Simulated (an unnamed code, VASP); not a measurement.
# H5CN: VASP beside the unnamed code

```
C N H
1.0
     5.66533    0.00000    0.00000
     0.00000    5.80381    0.00000
     0.00000    0.00000   26.07846
C N H
1 1 5
Direct
  0.64377 0.60174 0.65147
  0.44448 0.62844 0.61519
  0.74358 0.76347 0.65230
  0.76020 0.46543 0.63689
  0.58043 0.55762 0.69016
  0.33090 0.75366 0.62803
  0.34433 0.47826 0.61334
```

Alike in both runs: task single point; functional PBE; dispersion D3(BJ); k mesh 4 × 3 × 1; occupations gaussian, width 0.1 eV; no spin polarisation.

|  | VASP | unnamed code |
| --- | --- | --- |
| version | VASP 6.6.1 | unnamed code |
| potentials or method | VASP PAW PBE potentials, release 64 (C, N, H) | scalar-relativistic, plane waves, PAW |
| plane-wave cutoff (eV) | 520 | 420 |
| valence electrons in the cell | 14 | 14 |

```tsv
	VASP	unnamed code	unnamed code less VASP
gap on the k mesh at the Fermi level (eV)	3.86	3.87	+0.013
rms of the force components (eV/Å)	0.307	0.308	+0.0003
```

Atom by atom the forces differ by 0.016 eV/Å (rms over components).

Run times:

|  | VASP | unnamed code |
| --- | --- | --- |
| wall time | not given | 3.3 s |
| run on | 1 core | 4 threads |
| processor | Intel Xeon 8259CL | Arm Neoverse V2 |
| launch command | `mpirun -np 1 vasp_std > vasp.out` | `dft run input.yaml --threads 4 --pin off --max-ram 10240MiB --backend cpu --events-out ev --progress --plain --runs-dir out` |

Each time is that of a single run on a host shared with other jobs, which can slow it. A run may also have computed things that aren't shown. The unnamed code was a development build.
